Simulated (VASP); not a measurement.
The system is MgRe.

```
Mg Re
1.0
     3.21486    0.00000    0.00000
    -1.60743    2.78415    0.00000
     0.00000    0.00000    5.04825
Mg Re
1 1
Direct
  0.00000 0.00000 0.50000
  0.66667 0.33333 0.00000
```

The cell was generated, and may not be a known phase.

```yaml
Program: VASP 6.6.1
Task: relaxation of cell and atoms
Functional: PBE
Potentials_or_basis: VASP PAW PBE potentials, release 64 (Mg, Re)
Cutoff: 600 eV
k_mesh: 7 × 7 × 4
Occupations: gaussian, width 0.2 eV
Spin: no spin polarisation
```

At the start: pressure -26.4 GPa; volume 22.59 Å³/atom.

Question: Where does the relaxation end?

Answer: Over 9 steps the energy falls by 814.8 meV/atom and the volume is 16.03 Å³/atom (-29.0 %); space group P-6m2 (No. 187, to 0.1 Å) before and after.

Step by step:
| step | energy change (eV) | largest force (eV/Å) | pressure (GPa) | volume (Å³) |
| --- | --- | --- | --- | --- |
| 1 | 0.0000 | 0.0000 | -26.41 | 45.19 |
| 2 | -0.2349 | 0.0000 | 76.17 | 24.87 |
| 3 | -1.6164 | 0.0000 | -2.07 | 32.38 |
| 4 | -1.6206 | 0.0000 | -0.24 | 32.03 |
| 5 | -1.6211 | 0.0000 | 1.01 | 31.80 |
| 6 | -1.6284 | 0.0000 | 0.84 | 31.95 |
| 7 | -1.6292 | 0.0000 | 0.84 | 31.91 |
| 8 | -1.6291 | 0.0000 | -0.96 | 32.26 |
| 9 | -1.6297 | 0.0000 | 0.01 | 32.07 |

Final structure:
```xyz
2
Lattice="2.7963 0.0000 0.0000 -1.3982 2.4217 0.0000 0.0000 0.0000 4.7355" Properties=species:S:1:pos:R:3 pbc="T T T"
Mg    0.0000    0.0000    2.3678
Re    1.3982    0.8072    4.7355
```

Caveat: the volume moved by over 15 % at a fixed basis, so the end points are rough.

Time and hardware: the PBE cell relaxation behind this (2 atoms in its input) took 86 s on one MPI rank of Intel Xeon 8481C. Launch command: `mpirun -np 1 vasp_std > vasp.out`. The host was shared, so the time is rough.
